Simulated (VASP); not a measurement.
Here is a VASP 6.6.1 calculation.

INCAR

```
ALGO = Normal
EDIFF = 1E-6
ENCUT = 500
GGA = PS
GGA_COMPAT = F
ISIF = 2
ISMEAR = 0
LASPH = T
LCHARG = T
LELF = T
LREAL = F
LVHAR = T
LWAVE = F
NBANDS = 11
NELM = 120
PREC = Accurate
SIGMA = 0.15
```

Contents of KPOINTS:

```
k-points
0
Gamma
  18 18 18
```

File POSCAR:

```
Hf
1.0
    0.0000000000      2.2200000000      2.3976000000
    2.2200000000      0.0000000000      2.3976000000
    2.2200000000      2.2200000000      0.0000000000
Hf
1
Direct
    0.0000000000      0.0000000000      0.0000000000
```

Potentials or basis: VASP PAW PBE potentials, release 64 (Hf_pv).

The run is started by

```console
$ cat potpaw_PBE.64/Hf_pv/POTCAR > POTCAR
$ mpirun -np 1 vasp_std > vasp.out
```

Task: What does it give for the band gap on the k mesh?

Result: Zero (bands 5 and 6 overlap by 1.67 eV).

Task: What does it give for the pressure?

Result: -8.8 GPa.

Stress tensor (GPa, compression positive):
```
 -7.51   0.00   0.00
  0.00  -7.51   0.00
  0.00   0.00 -11.50
```

Caveat: the cell differs from its parent crystal (strain +0.000 along x and y, +0.080 along z); the cell stands under tension; the PAW data sets were made with another functional, which shifts forces and pressure a little; spin-orbit coupling is left out, which moves the levels of the heavy elements.

Run time: the PBEsol single point behind this took 99 s (wall time) on one MPI rank of Intel Xeon 8481C. The host was shared with other jobs, which can slow a run.
